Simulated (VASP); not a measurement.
# Ga3As2P (P3m1) in VASP: relaxation of cell and atoms with PBE

Aim: the relaxation of cell and atoms of Ga3As2P with PBE.

Everything below comes from runs of VASP 6.6.1. Logs are shortened: lines on timing, memory, paths and dates and some standing lists are left out, and cuts for length are marked.

### Step 1. The cell of the first run

It takes space group P3m1 (No. 156, trigonal). The conventional cell has a = 3.815 Å, b = 3.815 Å, c = 9.346 Å, α = 90.00°, β = 90.00°, γ = 120.00°. Within 3.1 Å of P (site symmetry 3m) lie 4 Ga at 2.34 Å. As (site symmetry 3m) has 4 Ga at 2.34 Å within 3.1 Å. Within 3.1 Å of As (site symmetry 3m) lie 4 Ga at 2.34 Å. Within 3.1 Å of Ga (site symmetry 3m) lie 3 P at 2.34 Å and 1 As at 2.34 Å. Within 3.1 Å of Ga (site symmetry 3m) lie 4 As at 2.34 Å. Within 3.1 Å of Ga (site symmetry 3m) lie 3 As at 2.34 Å and 1 P at 2.34 Å.

### Step 2. Relaxation of cell and atoms, PBE

INCAR

```
SYSTEM = Ga3As2P
PREC = Accurate
ENCUT = 600
EDIFF = 1E-6
ISMEAR = -1
SIGMA = 0.02
LREAL = .False.
LASPH = .True.
NELM = 60
ALGO = Normal
ISIF = 3
LWAVE = .False.
LCHARG = .False.
GGA = PE
IBRION = 2
NSW = 80
EDIFFG = -0.005
```

KPOINTS

```
regular mesh
0
Gamma
  12 12 4
  0 0 0
```

POSCAR

```
Ga3As2P
1.0
    3.8153252234      0.0000000000      0.0000000000
   -1.9076626117      3.3041685671      0.0000000000
    0.0000000000      0.0000000000      9.3456000000
P As Ga
1 2 3
Direct
    0.0000000000      0.0000000000      0.0000000000
    0.3333333333      0.6666666667      0.3333333333
    0.6666666667      0.3333333333      0.6666666667
    0.3333333333      0.6666666667      0.0833333333
    0.6666666667      0.3333333333      0.4166666667
    0.0000000000      0.0000000000      0.7500000000
```

Potentials or basis: VASP PAW PBE potentials, release 64 (P, As, Ga_d).

The run is started by

```
$ cat potpaw_PBE.64/P/POTCAR potpaw_PBE.64/As/POTCAR potpaw_PBE.64/Ga_d/POTCAR > POTCAR
$ mpirun -np 1 vasp_std > vasp.out
```

OUTCAR:

```text
SYSTEM = Ga3As2P
   PREC = Accurate
   ENCUT = 600
   EDIFF = 1E-6
   ISMEAR = -1
   LREAL = .False.
   LASPH = .True.
   NELM = 60
   ISIF = 3
   GGA = PE
   IBRION = 2
   NSW = 80
   EDIFFG = -0.005

 ion  position               nearest neighbor table
   1  0.000  0.000  0.000-   4 2.34   4 2.34   6 2.34   4 2.34
   2  0.333  0.667  0.333-   5 2.34   4 2.34   5 2.34   5 2.34
   3  0.667  0.333  0.667-   6 2.34   6 2.34   5 2.34   6 2.34
   4  0.333  0.667  0.083-   1 2.34   1 2.34   2 2.34   1 2.34
   5  0.667  0.333  0.417-   2 2.34   3 2.34   2 2.34   2 2.34
   6  0.000  0.000  0.750-   3 2.34   3 2.34   1 2.34   3 2.34

  LATTYP: Found a hexagonal cell.
 ALAT       =     3.8153252234
 C/A-ratio  =     2.4494897428

  Lattice vectors:

 A1 = (   3.8153252234,   0.0000000000,   0.0000000000)
 A2 = (  -1.9076626117,   3.3041685671,   0.0000000000)
 A3 = (   0.0000000000,   0.0000000000,   9.3456000000)

Analysis of symmetry for initial positions (statically):
=====================================================================
 Subroutine PRICEL returns:
 Original cell was already a primitive cell.

 Routine SETGRP: Setting up the symmetry group for a
 hexagonal supercell.

 Subroutine GETGRP returns: Found  6 space group operations
 (whereof  6 operations were pure point group operations)
 out of a pool of 24 trial point group operations.

The static configuration has the point symmetry C_3v.

Analysis of symmetry for dynamics (positions and initial velocities):
=====================================================================
 Subroutine PRICEL returns:
 Original cell was already a primitive cell.

 Routine SETGRP: Setting up the symmetry group for a
 hexagonal supercell.

 Subroutine GETGRP returns: Found  6 space group operations
 (whereof  6 operations were pure point group operations)
 out of a pool of 24 trial point group operations.

The dynamic configuration has the point symmetry C_3v.

 Subroutine INISYM returns: Found  6 space group operations
 (whereof  6 operations are pure point group operations),
 and found     1 'primitive' translations

----------------------------------------------------------------------------------------

                                     Primitive cell

  volume of cell :     117.8151

  direct lattice vectors                    reciprocal lattice vectors
     3.815325223  0.000000000  0.000000000     0.262100854  0.151323999  0.000000000
    -1.907662612  3.304168567  0.000000000     0.000000000  0.302647997  0.000000000
     0.000000000  0.000000000  9.345600000     0.000000000  0.000000000  0.107002226

  length of vectors
     3.815325223  3.815325223  9.345600000     0.302647997  0.302647997  0.107002226

  position of ions in fractional coordinates (direct lattice)
     0.000000000  0.000000000  0.000000000
     0.333333333  0.666666667  0.333333333
     0.666666667  0.333333333  0.666666667
     0.333333333  0.666666667  0.083333333
     0.666666667  0.333333333  0.416666667
     0.000000000  0.000000000  0.750000000

  ion indices of the primitive-cell ions
   primitive index   ion index
                 1           1
                 2           2
                 3           3
                 4           4
                 5           5
                 6           6

----------------------------------------------------------------------------------------

 KPOINTS: regular mesh

Automatic generation of k-mesh.
 Grid dimensions read from file:
 generate k-points for:   12   12    4

 Generating k-lattice:

  Cartesian coordinates                     Fractional coordinates (reciprocal lattice)
     0.021841738  0.012610333  0.000000000     0.083333333  0.000000000  0.000000000
     0.000000000  0.025220666  0.000000000     0.000000000  0.083333333  0.000000000
     0.000000000  0.000000000  0.026750556     0.000000000  0.000000000  0.250000000

  Length of vectors
     0.025220666  0.025220666  0.026750556

  Shift w.r.t. Gamma in fractional coordinates (k-lattice)
     0.000000000  0.000000000  0.000000000

 Subroutine IBZKPT returns following result:
 ===========================================

 Found     69 irreducible k-points:

 Following reciprocal coordinates:
            Coordinates               Weight
  0.000000  0.000000  0.000000      1.000000
  0.083333 -0.000000  0.000000      6.000000
  0.166667 -0.000000  0.000000      6.000000
  0.250000  0.000000  0.000000      6.000000
  0.333333 -0.000000  0.000000      6.000000
  0.416667  0.000000  0.000000      6.000000
[... 16 lines left out ...]
  0.166667 -0.000000  0.250000      6.000000
  0.000000  0.166667  0.250000      6.000000
 [... further k-points ...]
   k-points           NKPTS =     69   k-points in BZ     NKDIM =     69   number of bands    NBANDS=     32
   number of dos      NEDOS =    301   number of ions     NIONS =      6
   total plane-waves  NPLWV =  72000
   dimension x,y,z NGX =    30 NGY =   30 NGZ =   80
   dimension x,y,z NGXF=    60 NGYF=   60 NGZF=  160
   ions per type =               1   2   3
   NGX,Y,Z   is equivalent  to a cutoff of  13.07, 13.07, 14.23 a.u.
   NGXF,Y,Z  is equivalent  to a cutoff of  26.14, 26.14, 28.46 a.u.
 SYSTEM =  Ga3As2P
   PREC   = accura    normal or accurate (medium, high low for compatibility)
   ISTART =      0    job   : 0-new  1-cont  2-samecut
   ICHARG =      2    charge: 1-file 2-atom 10-const
   ISPIN  =      1    spin polarized calculation?
   LNONCOLLINEAR =      F non collinear calculations
   LSORBIT =      F    spin-orbit coupling
   LASPH  =      T    aspherical Exc in radial PAW
   ENCUT  =  600.0 eV  44.10 Ry    6.64 a.u.   7.62  7.62 18.67*2*pi/ulx,y,z
   NELM   =     60;   NELMIN=  2; NELMDL= -5     # of ELM steps
   EDIFF  = 0.1E-05   stopping-criterion for ELM
   LREAL  =      F    real-space projection
   EDIFFG = -.5E-02   stopping-criterion for IOM
   NSW    =     80    number of steps for IOM
   IBRION =      2    ionic relax: 0-MD 1-quasi-New 2-CG
   NFREE  =      1    steps in history (QN), initial steepest desc. (CG)
   ISIF   =      3    stress and relaxation
   ISYM   =      2    0-nonsym 1-usesym 2-fastsym
   POTIM  = 0.5000    time-step for ionic-motion
   TEBEG  =    0.0;   TEEND  =   0.0 temperature during run
   PSTRESS=    0.0 pullay stress
   NELECT =      54.0000    total number of electrons
   NUPDOWN=      -1.0000    fix difference up-down
   EMIN   =  10.00;   EMAX   =-10.00  energy-range for DOS
   EFERMI =   0.00;   METHOD = LEGACY
   ISMEAR =    -1;   SIGMA  =   0.02  broadening in eV -4-tet -1-fermi 0-gaus
   EFERMI_NEDOS =   21; number of points for ismear=-14 and -15
   IALGO  =     38    algorithm
   IMIX   =      4    mixing-type and parameters
     AMIX     =   0.40;   BMIX     =  1.00
     AMIX_MAG =   1.60;   BMIX_MAG =  1.00
  volume/ion in A,a.u.               =      19.64       132.51
  Fermi-wavevector in a.u.,A,eV,Ry     =   1.262232  2.385272 21.677197  1.593229
  Thomas-Fermi vector in A             =   2.395650
   LORBIT       =      0    0 simple, 1 ext, 2 COOP (PROOUT), +10 PAW based schemes
   GGA     = PE    functional components
   LHFCALC =     F    Hartree Fock is set to
   AEXX    =    0.0000 exact exchange contribution
   IVDW    =     0    specifies the selected vdW correction
   LEPSILON=     F    determine dielectric tensor
   LRPA    =     F    only Hartree local field effects (RPA)
 conjugate gradient relaxation of ions
 non-spin polarized calculation
  energy-cutoff  :      600.00
  volume of cell :      117.82
 maximum number of plane-waves:      4015
   NGX = 15   NGY = 15   NGZ = 37

--------------------------------------- Ionic step        1  -------------------------------------------

 number of electron      53.9999974 magnetization

 Free energy of the ion-electron system (eV)
  ---------------------------------------------------
  ext. energy  EPLUGINS =         0.00000000
  ---------------------------------------------------
  free energy    TOTEN  =       -24.86668773 eV

  energy without entropy =      -24.86668773  energy(sigma->0) =      -24.86668773

 E-fermi :   5.6298     XC(G=0): -10.1474

 val. band max:        5.2416009411   @ k =   0.0000   0.0000   0.0000
 cond. band min:       6.5307486667   @ k =   0.5000   0.0000   0.0000
 fundamental gap:      1.2891477256
 Fermi energy:         5.6297778391

 k-point     1 :       0.0000    0.0000    0.0000
  band No.  band energies     occupation
      1      -9.8974      2.00000
      2      -9.7893      2.00000
      3      -9.7868      2.00000
      4      -9.7868      2.00000
      5      -9.7253      2.00000
      6      -9.7253      2.00000
[... 829 lines left out ...]
     31       9.3318      0.00000
     32       9.5517      0.00000

 [... further k-points ...]

------------------------ aborting loop because EDIFF is reached ----------------------------------------

  FORCE on cell =-STRESS in cart. coord.  units (eV):
  Direction    XX          YY          ZZ          XY          YZ          ZX
  --------------------------------------------------------------------------------------
  -------------------------------------------------------------------------------------
  Total       10.1226510     10.1226510     10.0838322      0.0000000      0.0000000      0.0000000
  in kB      137.6587738    137.6587738    137.1308740      0.0000000      0.0000000      0.0000000
  external PRESSURE =     137.4828072 kB  Pullay stress =       0.0000000 kB
[... 101 lines left out ...]
  FREE ENERGIE OF THE ION-ELECTRON SYSTEM (eV)
  ---------------------------------------------------
  free  energy   TOTEN  =       -25.6027486979 eV

  energy  without entropy=      -25.6027486943  energy(sigma->0) =      -25.60274870

[... ionic steps 4 to 12 ...]

--------------------------------------- Ionic step       13  -------------------------------------------

 number of electron      53.9999968 magnetization

------------------------ aborting loop because EDIFF is reached ----------------------------------------

  FORCE on cell =-STRESS in cart. coord.  units (eV):
  Direction    XX          YY          ZZ          XY          YZ          ZX
  --------------------------------------------------------------------------------------
  -------------------------------------------------------------------------------------
  Total       -0.0202853     -0.0202853     -0.0324766      0.0000000      0.0000000      0.0000000
  in kB       -0.2378694     -0.2378694     -0.3808269      0.0000000      0.0000000      0.0000000
  external PRESSURE =      -0.2855219 kB  Pullay stress =       0.0000000 kB
[... 65 lines left out ...]
  energy  without entropy=      -25.6188950262  energy(sigma->0) =      -25.61889503

--------------------------------------- Ionic step       15  -------------------------------------------

 number of electron      53.9999968 magnetization

 Free energy of the ion-electron system (eV)
  ---------------------------------------------------
  ext. energy  EPLUGINS =         0.00000000
  ---------------------------------------------------
  free energy    TOTEN  =       -25.61889482 eV

  energy without entropy =      -25.61889481  energy(sigma->0) =      -25.61889481

 E-fermi :   4.0824     XC(G=0):  -9.4718

 val. band max:        3.8223451080   @ k =   0.0000   0.0000   0.0000
 cond. band min:       4.3274646618   @ k =   0.0000   0.0000   0.0000
 fundamental gap:      0.5051195538
 Fermi energy:         4.0823767562

 k-point     1 :       0.0000    0.0000    0.0000
  band No.  band energies     occupation
      1     -11.0521      2.00000
      2     -11.0013      2.00000
      3     -11.0013      2.00000
      4     -10.9414      2.00000
      5     -10.9414      2.00000
      6     -10.9171      2.00000
[... 829 lines left out ...]
     31       7.3435      0.00000
     32       7.9594      0.00000

 [... further k-points ...]

------------------------ aborting loop because EDIFF is reached ----------------------------------------

  FORCE on cell =-STRESS in cart. coord.  units (eV):
  Direction    XX          YY          ZZ          XY          YZ          ZX
  --------------------------------------------------------------------------------------
  -------------------------------------------------------------------------------------
  Total       -0.0035629     -0.0035629     -0.0145890      0.0000000     -0.0000000     -0.0000000
  in kB       -0.0417811     -0.0417811     -0.1710811      0.0000000     -0.0000000     -0.0000000
  external PRESSURE =      -0.0848811 kB  Pullay stress =       0.0000000 kB
[... 21 lines left out ...]
  FREE ENERGIE OF THE ION-ELECTRON SYSTEM (eV)
  ---------------------------------------------------
  free  energy   TOTEN  =       -25.6188948179 eV

  energy  without entropy=      -25.6188948088  energy(sigma->0) =      -25.61889481

 reached required accuracy - stopping structural energy minimisation
```

Run time: 19 min. Hardware: 1 thread of Intel Xeon 6975P-C (Granite Rapids), shared host; peak memory 0.49 GiB.

Results:

```yaml
Free_energy: -25.6189 eV
Relaxed_volume: 22.77 Å³/atom
Relaxed_cell: a = 4.008 Å, b = 4.008 Å, c = 9.823 Å, α = 90.00°, β = 90.00°, γ = 120.00°
Space_group_after_relaxing_to_0.05_Å: P3m1 (No. 156)
Energy_gained_by_relaxing: 125.4 meV/atom
Ionic_steps: 15
Pressure_after_relaxing: 0.0 GPa
Largest_force_after_relaxing: 0.005 eV/Å
Band_gap_on_the_k_mesh: 0.51 eV, direct
```

Forces in eV/Å, atoms in the order of the input:
```
P    0.000  0.000 -0.003
As   0.000  0.000 -0.005
As   0.000  0.000  0.000
Ga   0.000  0.000  0.001
Ga   0.000  0.000  0.002
Ga   0.000  0.000  0.005
```

The path:
```tsv
step	energy change (eV)	largest force (eV/Å)	pressure (GPa)	volume (Å³)
1	0.0000	0.8419	13.75	117.82
2	-0.5522	0.1801	-4.56	148.94
3	-0.7361	0.3121	-0.16	136.95
4	-0.7358	0.3206	0.08	136.55
5	-0.7442	0.1877	0.15	136.38
6	-0.7505	0.1124	0.26	136.10
7	-0.7506	0.1085	0.29	136.07
8	-0.7518	0.0250	-0.23	137.05
9	-0.7520	0.0480	-0.06	136.77
10	-0.7520	0.0453	-0.11	136.81
11	-0.7520	0.0464	-0.09	136.79
12	-0.7522	0.0117	0.10	136.59
13	-0.7522	0.0062	-0.03	136.63
14	-0.7522	0.0092	0.02	136.62
15	-0.7522	0.0047	-0.01	136.63
```

Final structure:
```xyz
6
Lattice="4.0076 0.0000 0.0000 -2.0038 3.4707 0.0000 0.0000 0.0000 9.8226" Properties=species:S:1:pos:R:3 pbc="T T T"
P    -2.0038    3.4707    0.0001
As    0.0000    2.3138    3.2424
As    2.0038    1.1569    6.5777
Ga    0.0000    2.3138    0.7530
Ga    2.0038    1.1569    4.0943
Ga    0.0000    0.0000    7.4334
```

Caveat: the volume moved by over 15 % at a fixed basis, so the end points are rough.
